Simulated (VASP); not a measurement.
# Li7NbO6 (R3) in VASP: notebook, part 2 of 2

VASP 6.6.1.

## (4) Single point, PBEsol (volume scaled by 1.10, then relaxed in part)

Contents of INCAR:

```
SYSTEM = Li7NbO6
PREC     = Accurate       ! precision mode
ENCUT    = 520            ! plane-wave cutoff, eV
EDIFF    = 1E-7           ! SCF threshold, eV
ISMEAR   = 0              ! smearing method
SIGMA    = 0.02           ! smearing width, eV
LREAL    = .False.        ! projectors in reciprocal space
LASPH    = .True.         ! aspherical terms in the spheres
NELM     = 80             ! most SCF steps
ALGO     = Normal         ! electronic algorithm
ISIF     = 2              ! what is computed and relaxed
LWAVE    = .False.        ! write WAVECAR
LCHARG   = .False.        ! write CHGCAR
GGA      = PS             ! functional
NBANDS   = 48             ! bands
```

Contents of KPOINTS:

```
Automatic mesh
0
Gamma
  6 6 6
  0 0 0
```

Contents of POSCAR:

```
Li7NbO6
1.0
    2.8554401283      1.6485891267      4.9813521470
   -2.8554401283      1.6485891267      4.9813521470
    0.0000000000     -3.2971782535      4.9813521470
Li Nb O
7 1 6
Direct
    0.4997112063      0.7240713459      0.1162901907
    0.2273534524      0.9337359618      0.4946608062
    0.9337359618      0.4946608062      0.2273534524
    0.6463471623      0.6463471623      0.6463471623
    0.1162901907      0.4997112063      0.7240713459
    0.7240713459      0.1162901907      0.4997112063
    0.4946608062      0.2273534524      0.9337359618
    0.0026954080      0.0026954080      0.0026954080
    0.6509320541      0.8821453292      0.2281095153
    0.0733806457      0.8035122500      0.3679726724
    0.8035122500      0.3679726724      0.0733806457
    0.2281095153      0.6509320541      0.8821453292
    0.8821453292      0.2281095153      0.6509320541
    0.3679726724      0.0733806457      0.8035122500
```

Started as:

```
> cat potpaw_PBE.64/Li_sv/POTCAR potpaw_PBE.64/Nb_sv/POTCAR potpaw_PBE.64/O/POTCAR > POTCAR
> mpirun -np 1 vasp_std > vasp.out
```

It took 4.9 min on 1 thread of Intel Xeon 6975P-C (Granite Rapids), shared host; peak memory 0.43 GiB.

The run converged. Its results:

* Free energy: -86.3798 eV
* Largest force: 0.027 eV/Å
* Band gap on the k mesh: 3.71 eV, indirect (least direct gap 3.88 eV)

Forces in eV/Å, atoms in the order of the input:
```
Li   0.002 -0.010  0.002
Li   0.002  0.017 -0.004
Li   0.014 -0.011 -0.004
Li   0.000  0.000  0.015
Li   0.007  0.007  0.002
Li  -0.010  0.003  0.002
Li  -0.016 -0.007 -0.004
Nb   0.000  0.000  0.010
O    0.001  0.003  0.013
O   -0.008  0.016 -0.020
O    0.017 -0.001 -0.020
O   -0.003 -0.001  0.013
O    0.002 -0.002  0.013
O   -0.010 -0.014 -0.020
```

Levels at points of the mesh, in eV from the valence-band top:
```tsv
k point	band 32	band 33	band 34	band 35	band 36	band 37	band 38	band 39
(0.00, 0.00, 0.00)	-0.31	-0.20	-0.20	0.00	3.94	4.02	4.02	5.12
(0.50, 0.00, 0.00)	-0.42	-0.27	-0.24	-0.20	3.71	3.98	4.18	6.16
(0.50, 0.50, 0.00)	-0.43	-0.36	-0.21	-0.16	3.75	3.89	4.31	6.14
(0.50, 0.50, 0.50)	-0.36	-0.36	-0.16	-0.16	4.11	4.15	4.15	6.61
```

Caveat: the cell differs from its parent crystal (volume scaled by 1.10, then relaxed in part); the cutoff is under 1.25 times the usual one of these potentials, so pressure, stress and relaxed cells hold a basis-set (Pulay) error; the PAW data sets were made with another functional, which shifts forces and pressure a little.

## (5) Relaxation of shape and atoms at fixed volume, PBEsol (volume scaled by 1.06)

Contents of INCAR:

```
SYSTEM = Li7NbO6
ALGO = Normal
EDIFF = 1E-7
EDIFFG = -0.01
ENCUT = 600
GGA = PS
IBRION = 2
ISIF = 4
ISMEAR = 0
LASPH = .True.
LCHARG = .False.
LREAL = .False.
LWAVE = .False.
NELM = 60
NSW = 50
PREC = Accurate
SIGMA = 0.02
```

Contents of KPOINTS:

```
k-points
0
Gamma
  6 6 6
  0 0 0
```

Contents of POSCAR:

```
Li7NbO6
1.0
    2.8161094691      1.6258815601      4.9352308921
   -2.8161094691      1.6258815601      4.9352308921
    0.0000000000     -3.2517631201      4.9352308921
Li Nb O
7 1 6
Direct
    0.4976257011      0.7252998526      0.1197761844
    0.2319903202      0.9317193696      0.4909387888
    0.9317193696      0.4909387888      0.2319903202
    0.6514108174      0.6514108174      0.6514108174
    0.1197761844      0.4976257011      0.7252998526
    0.7252998526      0.1197761844      0.4976257011
    0.4909387888      0.2319903202      0.9317193696
    0.0012777299      0.0012777299      0.0012777299
    0.6432581604      0.8832777393      0.2305980013
    0.0714663224      0.7986589235      0.3736200892
    0.7986589235      0.3736200892      0.0714663224
    0.2305980013      0.6432581604      0.8832777393
    0.8832777393      0.2305980013      0.6432581604
    0.3736200892      0.0714663224      0.7986589235
```

Started as:

```
> cat potpaw_PBE.64/Li_sv/POTCAR potpaw_PBE.64/Nb_sv/POTCAR potpaw_PBE.64/O/POTCAR > POTCAR
> mpirun -np 1 vasp_std > vasp.out
```

Wall time 28 min (1 thread of AMD EPYC 9R45 (Zen 5), shared host); peak memory 0.45 GiB.

Results (log left out):

```yaml
Free_energy: -86.5880 eV
Energy_gained_by_relaxing: 0.9 meV/atom
Ionic_steps: 10
Pressure_after_relaxing: -5.2 GPa
Largest_force_after_relaxing: 0.010 eV/Å
Band_gap_on_the_k_mesh: 3.75 eV, indirect (least direct gap 3.95 eV)
```

Forces on the atoms (eV/Å):
```
Li  -0.001 -0.001  0.003
Li  -0.003  0.002 -0.002
Li   0.004  0.002 -0.002
Li   0.000  0.000 -0.010
Li   0.002 -0.001  0.003
Li   0.000  0.002  0.003
Li   0.000 -0.004 -0.002
Nb   0.000  0.000  0.006
O   -0.001  0.007 -0.003
O    0.001  0.004  0.003
O    0.002 -0.003  0.003
O   -0.006 -0.004 -0.003
O    0.006 -0.003 -0.003
O   -0.004  0.000  0.003
```

Step by step:
| step | energy change (eV) | largest force (eV/Å) | pressure (GPa) | volume (Å³) |
| --- | --- | --- | --- | --- |
| 1 | 0.0000 | 0.3457 | -6.18 | 135.58 |
| 2 | -0.0108 | 0.1313 | -5.01 | 135.58 |
| 3 | -0.0118 | 0.0706 | -5.28 | 135.58 |
| 4 | -0.0123 | 0.0332 | -5.24 | 135.58 |
| 5 | -0.0124 | 0.0710 | -5.23 | 135.58 |
| 6 | -0.0127 | 0.0365 | -5.21 | 135.58 |
| 7 | -0.0129 | 0.0304 | -5.18 | 135.58 |
| 8 | -0.0130 | 0.0262 | -5.18 | 135.58 |
| 9 | -0.0132 | 0.0175 | -5.16 | 135.58 |
| 10 | -0.0133 | 0.0099 | -5.17 | 135.58 |

Final structure:
```cif
data_structure
_symmetry_space_group_name_H-M 'P 1'
_symmetry_Int_Tables_number 1
_cell_length_a 5.9031
_cell_length_b 5.9031
_cell_length_c 5.9031
_cell_angle_alpha 57.055
_cell_angle_beta 57.055
_cell_angle_gamma 57.055
_cell_volume 135.58
loop_
_atom_site_label
_atom_site_type_symbol
_atom_site_fract_x
_atom_site_fract_y
_atom_site_fract_z
_atom_site_occupancy
Li1 Li 0.49841 0.72441 0.11853 1
Li2 Li 0.23154 0.93245 0.49156 1
Li3 Li 0.93245 0.49156 0.23154 1
Li4 Li 0.65014 0.65014 0.65014 1
Li5 Li 0.11853 0.49841 0.72441 1
Li6 Li 0.72441 0.11853 0.49841 1
Li7 Li 0.49156 0.23154 0.93245 1
Nb1 Nb 0.00163 0.00163 0.00163 1
O1 O 0.64633 0.88288 0.22955 1
O2 O 0.07184 0.80064 0.37100 1
O3 O 0.80064 0.37100 0.07184 1
O4 O 0.22955 0.64633 0.88288 1
O5 O 0.88288 0.22955 0.64633 1
O6 O 0.37100 0.07184 0.80064 1
```

Levels at points of the mesh, in eV from the valence-band top:
| k point | band 31 | band 32 | band 33 | band 34 | band 35 | band 36 | band 37 | band 38 | band 39 | band 40 |
| --- | --- | --- | --- | --- | --- | --- | --- | --- | --- | --- |
| (0.00, 0.00, 0.00) | -0.35 | -0.35 | -0.23 | -0.23 | 0.00 | 3.98 | 4.08 | 4.08 | 5.37 | 7.61 |
| (0.50, 0.00, 0.00) | -0.54 | -0.45 | -0.32 | -0.27 | -0.24 | 3.75 | 4.03 | 4.24 | 6.36 | 6.59 |
| (0.50, 0.50, 0.00) | -0.69 | -0.47 | -0.39 | -0.25 | -0.20 | 3.80 | 3.93 | 4.36 | 6.36 | 6.86 |
| (0.50, 0.50, 0.50) | -0.94 | -0.39 | -0.39 | -0.19 | -0.19 | 4.18 | 4.21 | 4.21 | 6.85 | 7.21 |

Caveat: the cell differs from its parent crystal (volume scaled by 1.06); the cutoff is under 1.25 times the usual one of these potentials, so pressure, stress and relaxed cells hold a basis-set (Pulay) error; the PAW data sets were made with another functional, which shifts forces and pressure a little.

## (6) The runs side by side

```tsv
task	cell	cutoff (eV)	gap on the mesh (eV)	largest force (eV/Å)
single point	a = 5.894 Å, angles 56.8°, 14 atoms	520	3.76	0.03
single point	a = 5.906 Å, angles 57.0°, 14 atoms	520	3.74	0.03
single point	a = 5.974 Å, angles 57.1°, 14 atoms	520	3.71	0.03
relaxation of shape and atoms at fixed volume	relaxed from a = 5.910 Å, angles 56.9°, 14 atoms	600	3.75	0.01
```

Alike in all rows: level PBEsol; potentials or basis VASP PAW PBE potentials, release 64 (Li_sv, Nb_sv, O); no spin polarisation; k mesh 6 × 6 × 6; smearing gaussian 0.02 eV.

Caveats: the cutoff is under 1.25 times the usual one of these potentials, so pressure, stress and relaxed cells hold a basis-set (Pulay) error; the PAW data sets were made with another functional, which shifts forces and pressure a little.

Absolute energies hang on the potentials; compare differences alone.
